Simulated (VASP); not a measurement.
# Ag (I4/mmm) in VASP: single point with PBE

Aim: the single point of Ag with PBE.

Everything below comes from runs of VASP 6.6.1. Logs are shortened: lines on timing, memory, paths and dates and some standing lists are left out, and cuts for length are marked.

**1. The cell of the first run**

It takes space group I4/mmm (No. 139, tetragonal). Conventional cell: a = 3.396 Å, b = 3.396 Å, c = 3.119 Å, α = 90.00°, β = 90.00°, γ = 90.00°. Ag (site symmetry 4/mmm) has 14 Ag at 2.86 to 3.40 Å within 3.8 Å.

**2. Single point, PBE**

File INCAR:

```
ALGO = Fast
EDIFF = 1E-6
ENCUT = 520
GGA = PE
ISIF = 2
ISMEAR = 0
LASPH = True
LCHARG = False
LREAL = False
LWAVE = False
NBANDS = 24
NELM = 100
PREC = Accurate
SIGMA = 0.1
```

File KPOINTS:

```
k-points
0
Gamma
  14 14 14
```

File POSCAR:

```
Ag
1.0
    3.3964595928      0.0000000000      0.0000000000
    0.0000000000      3.3964595928      0.0000000000
   -1.6982297964     -1.6982297964      4.6779142347
Ag
3
Direct
    0.0000000000      0.0000000000      0.0000000000
    0.3333333333      0.3333333333      0.6666666667
    0.6666666667      0.6666666667      0.3333333333
```

Potentials or basis: VASP PAW PBE potentials, release 64 (Ag).

Command:

```console
cat potpaw_PBE.64/Ag/POTCAR > POTCAR
mpirun -np 1 vasp_std > vasp.out
```

OUTCAR:

```text
EDIFF = 1E-6
   ENCUT = 520
   GGA = PE
   ISIF = 2
   ISMEAR = 0
   LASPH = True
   LREAL = False
   NELM = 100
   PREC = Accurate

 ion  position               nearest neighbor table
   1  0.000  0.000  0.000-   2 2.86   3 2.86   3 2.86   3 2.86   2 2.86   2 2.86   3 2.86   2 2.86
                             3 3.12   2 3.12
   2  0.333  0.333  0.667-   1 2.86   3 2.86   1 2.86   1 2.86   1 2.86   3 2.86   3 2.86   3 2.86
                             3 3.12   1 3.12
   3  0.667  0.667  0.333-   1 2.86   2 2.86   1 2.86   1 2.86   1 2.86   2 2.86   2 2.86   2 2.86
                             2 3.12   1 3.12

  LATTYP: Found a body centered tetragonal cell.
 ALAT       =     3.3964595928
 C/A-ratio  =     2.7545825922

  Lattice vectors:

 A1 = (   1.6982297964,  -1.6982297964,  -4.6779142347)
 A2 = (  -1.6982297964,   1.6982297964,  -4.6779142347)
 A3 = (   1.6982297964,   1.6982297964,   4.6779142347)

Analysis of symmetry for initial positions (statically):
=====================================================================
 Subroutine PRICEL returns following result:

  LATTYP: Found a body centered tetragonal cell.
 ALAT       =     3.3964595923
 C/A-ratio  =     0.9181941976

  Lattice vectors:

 A1 = (   1.6982297962,  -1.6982297966,  -1.5593047447)
 A2 = (  -1.6982297961,   1.6982297967,  -1.5593047452)
 A3 = (   1.6982297961,   1.6982297961,   1.5593047452)

   3 primitive cells build up your supercell.

 Routine SETGRP: Setting up the symmetry group for a
 body centered tetragonal supercell.

 Subroutine GETGRP returns: Found 16 space group operations
 (whereof 16 operations were pure point group operations)
 out of a pool of 16 trial point group operations.

The static configuration has the point symmetry D_4h.

Analysis of symmetry for dynamics (positions and initial velocities):
=====================================================================
 Subroutine PRICEL returns following result:

  LATTYP: Found a body centered tetragonal cell.
 ALAT       =     3.3964595923
 C/A-ratio  =     0.9181941976

  Lattice vectors:

 A1 = (   1.6982297962,  -1.6982297966,  -1.5593047447)
 A2 = (  -1.6982297961,   1.6982297967,  -1.5593047452)
 A3 = (   1.6982297961,   1.6982297961,   1.5593047452)

   3 primitive cells build up your supercell.

 Routine SETGRP: Setting up the symmetry group for a
 body centered tetragonal supercell.

 Subroutine GETGRP returns: Found 16 space group operations
 (whereof 16 operations were pure point group operations)
 out of a pool of 16 trial point group operations.

The dynamic configuration has the point symmetry D_4h.

 Subroutine INISYM returns: Found 16 space group operations
 (whereof 16 operations are pure point group operations),
 and found     3 'primitive' translations

----------------------------------------------------------------------------------------

                                     Primitive cell

  volume of cell :      17.9880

  direct lattice vectors                    reciprocal lattice vectors
     1.698229796 -1.698229797 -1.559304745     0.294424230  0.000000000 -0.320655729
    -1.698229796  1.698229797 -1.559304745     0.000000000  0.294424230 -0.320655729
     1.698229796  1.698229796  1.559304745     0.294424230  0.294424230  0.000000000

  length of vectors
     2.863459476  2.863459476  2.863459476     0.435322551  0.435322551  0.416378739

  position of ions in fractional coordinates (direct lattice)
     0.000000000  0.000000000  0.000000000

  ion indices of the primitive-cell ions
   primitive index   ion index
                 1           1

----------------------------------------------------------------------------------------

 KPOINTS: k-points

Automatic generation of k-mesh.
 Grid dimensions read from file:
 generate k-points for:   14   14   14

 Generating k-lattice:

  Cartesian coordinates                     Fractional coordinates (reciprocal lattice)
     0.021030302  0.000000000  0.007634660     0.071428571  0.000000000  0.000000000
     0.000000000  0.021030302  0.007634660     0.000000000  0.071428571  0.000000000
     0.000000000  0.000000000  0.015269320     0.000000000  0.000000000  0.071428571

  Length of vectors
     0.022373235  0.022373235  0.015269320

  Shift w.r.t. Gamma in fractional coordinates (k-lattice)
     0.000000000  0.000000000  0.000000000

 Subroutine IBZKPT returns following result:
 ===========================================

 Found    244 irreducible k-points:

 Following reciprocal coordinates:
            Coordinates               Weight
  0.000000  0.000000  0.000000      1.000000
  0.071429  0.000000  0.000000      8.000000
  0.142857  0.000000  0.000000      8.000000
  0.214286  0.000000  0.000000      8.000000
  0.285714  0.000000  0.000000      8.000000
  0.357143  0.000000  0.000000      8.000000
[... 16 lines left out ...]
  0.214286  0.142857  0.000000     16.000000
  0.285714  0.142857  0.000000     16.000000
 [... further k-points ...]
   k-points           NKPTS =    244   k-points in BZ     NKDIM =    244   number of bands    NBANDS=     24
   number of dos      NEDOS =    301   number of ions     NIONS =      3
   total plane-waves  NPLWV =  31360
   dimension x,y,z NGX =    28 NGY =   28 NGZ =   40
   dimension x,y,z NGXF=    56 NGYF=   56 NGZF=   80
   ions per type =               3
   NGX,Y,Z   is equivalent  to a cutoff of  13.71, 13.71, 12.65 a.u.
   NGXF,Y,Z  is equivalent  to a cutoff of  27.41, 27.41, 25.29 a.u.
 SYSTEM =  unknown system
   PREC   = accura    normal or accurate (medium, high low for compatibility)
   ISTART =      0    job   : 0-new  1-cont  2-samecut
   ICHARG =      2    charge: 1-file 2-atom 10-const
   ISPIN  =      1    spin polarized calculation?
   LNONCOLLINEAR =      F non collinear calculations
   LSORBIT =      F    spin-orbit coupling
   LASPH  =      T    aspherical Exc in radial PAW
   ENCUT  =  520.0 eV  38.22 Ry    6.18 a.u.   6.32  6.32  9.78*2*pi/ulx,y,z
   NELM   =    100;   NELMIN=  2; NELMDL= -5     # of ELM steps
   EDIFF  = 0.1E-05   stopping-criterion for ELM
   LREAL  =      F    real-space projection
[... 7 lines left out ...]
   TEBEG  =    0.0;   TEEND  =   0.0 temperature during run
   PSTRESS=    0.0 pullay stress
   NELECT =      33.0000    total number of electrons
   NUPDOWN=      -1.0000    fix difference up-down
   EMIN   =  10.00;   EMAX   =-10.00  energy-range for DOS
   EFERMI =   0.00;   METHOD = LEGACY
   ISMEAR =     0;   SIGMA  =   0.10  broadening in eV -4-tet -1-fermi 0-gaus
   EFERMI_NEDOS =   21; number of points for ismear=-14 and -15
   IALGO  =     68    algorithm
   IMIX   =      4    mixing-type and parameters
     AMIX     =   0.40;   BMIX     =  1.00
     AMIX_MAG =   1.60;   BMIX_MAG =  1.00
  volume/ion in A,a.u.               =      17.99       121.39
  Fermi-wavevector in a.u.,A,eV,Ry     =   1.389561  2.625890 26.271231  1.930881
  Thomas-Fermi vector in A             =   2.513580
   LORBIT       =      0    0 simple, 1 ext, 2 COOP (PROOUT), +10 PAW based schemes
   GGA     = PE    functional components
   LHFCALC =     F    Hartree Fock is set to
   AEXX    =    0.0000 exact exchange contribution
   IVDW    =     0    specifies the selected vdW correction
   LEPSILON=     F    determine dielectric tensor
   LRPA    =     F    only Hartree local field effects (RPA)
 non-spin polarized calculation
 RMM-DIIS sequential band-by-band and
 Gauss-broadening in eV      SIGMA  =   0.10
  energy-cutoff  :      520.00
  volume of cell :       53.96
 maximum number of plane-waves:      1472
 NGX is ok and might be reduce to    28

 number of electron      33.0000000 magnetization

 Free energy of the ion-electron system (eV)
  ---------------------------------------------------
  ext. energy  EPLUGINS =         0.00000000
  ---------------------------------------------------
  free energy    TOTEN  =        -8.06947271 eV

  energy without entropy =       -8.06619633  energy(sigma->0) =       -8.06783452

 E-fermi :   7.7625     XC(G=0): -11.8915

 val. band max:        7.7449656704   @ k =   0.2857   0.2857   0.0714
 cond. band min:       7.7634902602   @ k =   0.4286   0.1429   0.0714
 fundamental gap:      0.0185245897
 Fermi energy:         7.7624570145

 k-point     1 :       0.0000    0.0000    0.0000
  band No.  band energies     occupation
      1       0.3323      2.00000
      2       2.3401      2.00000
      3       2.3401      2.00000
      4       2.5227      2.00000
      5       2.5228      2.00000
      6       2.7518      2.00000
[... 16 lines left out ...]
     23      19.4155      0.00000
     24      19.4155      0.00000

 k-point     2 :       0.0714    0.0000    0.0000
  band No.  band energies     occupation
      1       0.4189      2.00000
      2       2.2658      2.00000
      3       2.4261      2.00000
      4       2.4631      2.00000
      5       2.6136      2.00000
      6       2.7620      2.00000
[... 16 lines left out ...]
     23      19.7406      0.00000
     24      19.9258      0.00000

 k-point     3 :       0.1429    0.0000    0.0000
  band No.  band energies     occupation
      1       0.6728      2.00000
      2       2.2075      2.00000
      3       2.3952      2.00000
      4       2.4770      2.00000
      5       2.7813      2.00000
      6       2.7962      2.00000
[... 16 lines left out ...]
     23      19.8445      0.00000
     24      20.1458      0.00000

 k-point     4 :       0.2143    0.0000    0.0000
  band No.  band energies     occupation
      1       1.0712      2.00000
      2       2.1711      2.00000
      3       2.2195      2.00000
      4       2.5671      2.00000
      5       2.7919      2.00000
      6       2.8673      2.00000
[... 16 lines left out ...]
     23      19.8577      0.00000
     24      20.2450      0.00000

 k-point     5 :       0.2857    0.0000    0.0000
  band No.  band energies     occupation
      1       1.5578      2.00000
      2       1.9974      2.00000
      3       2.1732      2.00000
      4       2.5656      2.00000
      5       2.6983      2.00000
      6       2.7939      2.00000
[... 16 lines left out ...]
     23      19.9077      0.00000
     24      20.3214      0.00000

 k-point     6 :       0.3571    0.0000    0.0000
  band No.  band energies     occupation
      1       1.8009      2.00000
      2       2.0102      2.00000
      3       2.2156      2.00000
      4       2.3372      2.00000
      5       2.7999      2.00000
      6       2.8323      2.00000
[... 16 lines left out ...]
     23      20.3269      0.00000
     24      20.3850      0.00000
[... 379 lines left out ...]
 k-point    21 :      -0.0714    0.0714    0.0000
  band No.  band energies     occupation
      1       0.4839      2.00000
      2       2.3637      2.00000
      3       2.3637      2.00000
      4       2.5446      2.00000
      5       2.5446      2.00000
      6       2.7691      2.00000
[... 16 lines left out ...]
     23      20.6098      0.00000
     24      20.6098      0.00000

 k-point    22 :       0.1429    0.1429    0.0000
  band No.  band energies     occupation
      1       1.0548      2.00000
      2       2.2312      2.00000
      3       2.3711      2.00000
      4       2.4338      2.00000
      5       2.6348      2.00000
      6       2.7680      2.00000
[... 16 lines left out ...]
     23      22.1957      0.00000
     24      22.2275      0.00000

 k-point    23 :       0.2143    0.1429    0.0000
  band No.  band energies     occupation
      1       1.4322      2.00000
      2       2.2158      2.00000
      3       2.2821      2.00000
      4       2.4306      2.00000
      5       2.6328      2.00000
      6       2.7469      2.00000
[... 16 lines left out ...]
     23      21.3334      0.00000
     24      22.2438      0.00000

 k-point    24 :       0.2857    0.1429    0.0000
  band No.  band energies     occupation
      1       1.8361      2.00000
      2       2.0223      2.00000
      3       2.3461      2.00000
      4       2.4895      2.00000
      5       2.5324      2.00000
      6       2.7290      2.00000
[... 16 lines left out ...]
     23      20.1489      0.00000
     24      21.8049      0.00000

 [... further k-points ...]

------------------------ aborting loop because EDIFF is reached ----------------------------------------

  FORCE on cell =-STRESS in cart. coord.  units (eV):
  Direction    XX          YY          ZZ          XY          YZ          ZX
  --------------------------------------------------------------------------------------
  -------------------------------------------------------------------------------------
  Total       -0.0105964     -0.0105964      0.0007457      0.0000000      0.0000000      0.0000000
  in kB       -0.3146049     -0.3146049      0.0221397      0.0000000      0.0000000      0.0000000
  external PRESSURE =      -0.2023567 kB  Pullay stress =       0.0000000 kB

 VOLUME and BASIS-vectors are now :
 -----------------------------------------------------------------------------
  energy-cutoff  :      520.00
  volume of cell :       53.96
      direct lattice vectors                 reciprocal lattice vectors
     3.396459593  0.000000000  0.000000000     0.294424230  0.000000000  0.106885243
     0.000000000  3.396459593  0.000000000     0.000000000  0.294424230  0.106885243
    -1.698229796 -1.698229796  4.677914235     0.000000000  0.000000000  0.213770486

 POSITION                                       TOTAL-FORCE (eV/Angst)
 -----------------------------------------------------------------------------------
      0.00000      0.00000      0.00000        -0.000000     -0.000000     -0.000000
     -0.00000     -0.00000      3.11861        -0.000000     -0.000000      0.000000
      1.69823      1.69823      1.55930         0.000000      0.000000     -0.000000
 -----------------------------------------------------------------------------------
    total drift:                               -0.000000      0.000000      0.000000

  FREE ENERGIE OF THE ION-ELECTRON SYSTEM (eV)
  ---------------------------------------------------
  free  energy   TOTEN  =        -8.0694727138 eV

  energy  without entropy=       -8.0661963330  energy(sigma->0) =       -8.06783452
```

It took 5.7 min on 1 thread of Intel Xeon 8259CL, shared host; peak memory 0.36 GiB.

What came out:

| Item | Value |
| --- | --- |
| Free energy | -8.0695 eV |
| Pressure | 0.0 GPa |
| Band gap on the k mesh | zero (an odd number of electrons rules out a gap without spin polarisation) |
